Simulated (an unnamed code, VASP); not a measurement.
# RuBrF: VASP beside the unnamed code

The input POSCAR:

```
RuBrF
1.0
    3.5455365902      0.0000000000      0.0000000000
   -1.7727682951      3.0705247572      0.0000000000
    0.0000000000      0.0000000000     29.3088474904
Ru F Br
1 1 1
Direct
    0.0000000000      0.0000000000      0.3100824684
    0.3333333333      0.6666666667      0.3436555290
    0.6666666667      0.3333333333      0.2674855345
```

INCAR.step1

```
SYSTEM = RuBrF
  PREC = Accurate
  ENCUT = 520
  EDIFF = 1E-5
  ISMEAR = 0
  SIGMA = 0.01
  LREAL = .False.
  LASPH = .True.
  NELM = 100
  ALGO = Normal
  ISIF = 2
  LWAVE = .True.
  LDIPOL = .True.
  IDIPOL = 3
  DIPOL = 0.5 0.5 0.307
  NBANDS = 21
  GGA = PE
```

INCAR.step2

```
SYSTEM = RuBrF
  PREC = Accurate
  ENCUT = 520
  EDIFF = 1E-7
  ISMEAR = 0
  SIGMA = 0.01
  LREAL = .False.
  LASPH = .True.
  NELM = 100
  ALGO = Normal
  ISIF = 2
  LWAVE = .False.
  LCHARG = .True.
  LDIPOL = .True.
  IDIPOL = 3
  DIPOL = 0.5 0.5 0.307
  METAGGA = R2SCAN
  LHFCALC = .True.
  AEXX = 0.25
  LMIXTAU = .True.
  PRECFOCK = Normal
  LELF = .True.
  LVHAR = .True.
  LVACPOTAV = .True.
  NBANDS = 21
  ISTART = 1
```

KPOINTS

```
regular mesh
0
Gamma
  6 6 1
  0 0 0
```

Input for the unnamed code:

```yaml
crystal:
  lattice:
    - [3.5455365902, 0.0, 0.0]
    - [-1.7727682951, 3.0705247572, 0.0]
    - [0.0, 0.0, 29.3088474904]
  atoms:
    - { symbol: Ru, position: [0.0, 0.0, 0.3100824684] }
    - { symbol: F, position: [0.3333333333, 0.6666666667, 0.343655529] }
    - { symbol: Br, position: [0.6666666667, 0.3333333333, 0.2674855345] }
  periodic: [true, true, false]
kpoints:
  mp_grid: { grid: [6, 6, 1] }
  band_path:
    path:
      - [0.0, 0.0, 0.0]
      - [0.5, 0.0, 0.0]
      - [0.3333333333, 0.3333333333, 0.0]
      - [0.2666666667, 0.2666666667, 0.0]
    npoints: 1
hamiltonian:
  xc: r2scan0
scf:
  occupations: { method: fixed }
  n_extra_bands: 4
output:
  forces: true
  stress: true
  eigenvalues: true
```

Alike in both runs: task single point; functional r2SCAN0; k mesh 6 × 6 × 1; no spin polarisation.

```csv
,VASP,unnamed code
version,VASP 6.6.1,unnamed code
potentials or method,"VASP PAW PBE potentials, release 64 (Ru_pv, F, Br)","plane waves, PAW"
plane-wave cutoff (eV),520,500
occupations,"gaussian, width 0.01 eV",fixed
valence electrons in the cell,28,30
```

VASP gave:

- gap on the k mesh at the Fermi level (eV): 3.96
- rms of the force components (eV/Å): 0.340

Problem. Which values does the unnamed code return?

Solution. gap on the k mesh at the Fermi level (eV): 3.97; rms of the force components (eV/Å): 0.335.

VASP's potentials were made for PBE, not for r2SCAN0. Atom by atom the forces differ by 0.012 eV/Å (rms over components). VASP's potentials hold 28 valence electrons a cell and the unnamed code's 30, so a difference there can come from the potentials and not from the codes. The unnamed code's warnings: stress exchange threshold loose, stress scf threshold loose.

Run times:

|  | VASP | unnamed code |
| --- | --- | --- |
| wall time | not given | 109 s |
| run on | 1 core | 4 threads |
| processor | AMD EPYC 7R43 (Zen 3) | Intel Xeon 6975P-C (Granite Rapids) |
| launch command | `mpirun -np 1 vasp_std > vasp.out` | `dft run input.yaml --threads 4 --pin off --max-ram 5529MiB --backend cpu --events-out ev --progress --plain --runs-dir out` |

Each time is that of a single run on a host shared with other jobs, which can slow it. A time includes anything else that the run computed. The unnamed code was a development build. These times show the scale of the cost.
